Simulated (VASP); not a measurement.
HoSi2O:

```
Ho Si O
1.0
     4.30564    0.00000    0.00000
    -2.15282    3.72880    0.00000
     0.00000    0.00000    4.30307
Ho Si O
1 2 1
Direct
  0.00000 0.00000 0.00000
  0.33333 0.66667 0.50000
  0.66667 0.33333 0.50000
  0.00000 0.00000 0.50000
```

The cell was generated, and may not be a known phase.

- Program: VASP 6.6.1
- Task: relaxation of cell and atoms
- Functional: PBE
- Potentials or basis: VASP PAW PBE potentials, release 64 (Ho, Si, O)
- Cutoff: 800 eV
- k mesh: 12 × 12 × 12
- Occupations: gaussian, width 0.1 eV
- Spin: no spin polarisation

At the start: pressure 0.6 GPa; volume 17.27 Å³/atom.

Task: How do energy, volume and symmetry change on relaxing?

Result: Over 4 steps the energy falls by 3.0 meV/atom; space group P6/mmm (No. 191, to 0.1 Å) before and after.

The path:
```
step  energy change (eV)  largest force (eV/Å)  pressure (GPa)  volume (Å³)
   1              0.0000                0.0000            0.56        69.09
   2             -0.0108                0.0000           -0.74        69.68
   3             -0.0111                0.0000           -0.55        69.59
   4             -0.0122                0.0000            0.01        69.06
```

Final structure:
```xyz
4
Lattice="4.2747 0.0000 0.0000 -2.1374 3.7020 0.0000 0.0000 0.0000 4.3640" Properties=species:S:1:pos:R:3 pbc="T T T"
Ho    0.0000    0.0000    0.0000
Si    0.0000    2.4680    2.1820
Si    2.1374    1.2340    2.1820
O     0.0000    0.0000    2.1820
```

Caveat: an odd number of electrons without spin polarisation forces a metal; a magnetic or distorted state may lie lower; the run has no spin polarisation; semilocal functionals describe open f shells poorly, which spoils levels, moments and volumes.

Timing: the PBE cell relaxation behind this (4 atoms in its input) took 27 min of wall time on 4 MPI ranks of Intel Xeon Platinum 8259CL (Skylake/Cascade Lake). Launch command: `mpirun -np 4 vasp_std > vasp.out`. The host was shared, so the time is rough.
